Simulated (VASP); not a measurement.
Wanted: the native input for a VASP 6.6.1 run.

* Task: single point
* Functional: PBE
* Dispersion: D3(BJ)
* Potentials or basis: VASP PAW PBE potentials, release 64 (Co_sv, Pd_sv_GW, O)
* Cutoff: 700 eV
* k mesh: 10 × 10 × 10
* Occupations: gaussian, width 0.05 eV
* Spin: collinear spin, zero start
* Starting moments: [0.0, 0.0, 0.0, 0.0] μB
* Hubbard terms: Co d U = 3.3 eV
* Dipole correction: no
* Further INCAR settings: ALGO = Normal; EDIFF = 1e-06; NBANDS = 36

The structure of CoPdO2 lies in POSCAR:

```
CoPdO2
1.0
    1.4232671507      0.8217236726      5.9290405382
   -1.4232671507      0.8217236726      5.9290405382
    0.0000000000     -1.6434473451      5.9290405383
Co Pd O
1 1 2
Direct
    0.5000000000      0.5000000000      0.5000000000
    0.0000000000      0.0000000000      0.0000000000
    0.1121111742      0.1121111742      0.1121111742
    0.8878888258      0.8878888258      0.8878888258
```

One way to write it, as run:

INCAR

```
SYSTEM = CoPdO2
ALGO = Normal ; EDIFF = 1E-6
ENCUT = 700 ; GGA = PE
GGA_COMPAT = .False. ; ISIF = 2
ISMEAR = 0 ; ISPIN = 2
IVDW = 12 ; LASPH = .True.
LCHARG = .False. ; LDAU = .True.
LDAUJ = 0 0 0 ; LDAUL = 2 -1 -1
LDAUPRINT = 1 ; LDAUTYPE = 2
LDAUU = 3.3 0 0 ; LMAXMIX = 4
LORBIT = 11 ; LREAL = .False.
LWAVE = .False. ; MAGMOM = 0 0 0 0
NBANDS = 36 ; NELM = 200
PREC = Accurate ; SIGMA = 0.05
```

KPOINTS

```
k-points
0
Gamma
  10 10 10
  0 0 0
```

Potentials or basis: VASP PAW PBE potentials, release 64 (Co_sv, Pd_sv_GW, O).

Run with:

```console
$ cat potpaw_PBE.64/Co_sv/POTCAR potpaw_PBE.64/Pd_sv_GW/POTCAR potpaw_PBE.64/O/POTCAR > POTCAR
$ mpirun -np 1 vasp_std > vasp.out
```

Results of the run:

The pressure is -1.6 GPa, the largest force is 0.085 eV/Å and the net moment is 0.00 μB per cell. The valence electrons inside the program's atomic spheres are Co 15.03; Pd 15.64; O 5.02 and the dispersion energy per atom is -0.286 eV.

Caveat: three body term missing; no moment was typed at the start, so none could form.

Wall time 45 min on 1 thread of Intel(R) Xeon(R) Platinum 8559C (Emerald Rapids), on a shared host, peak memory 0.84 GiB.
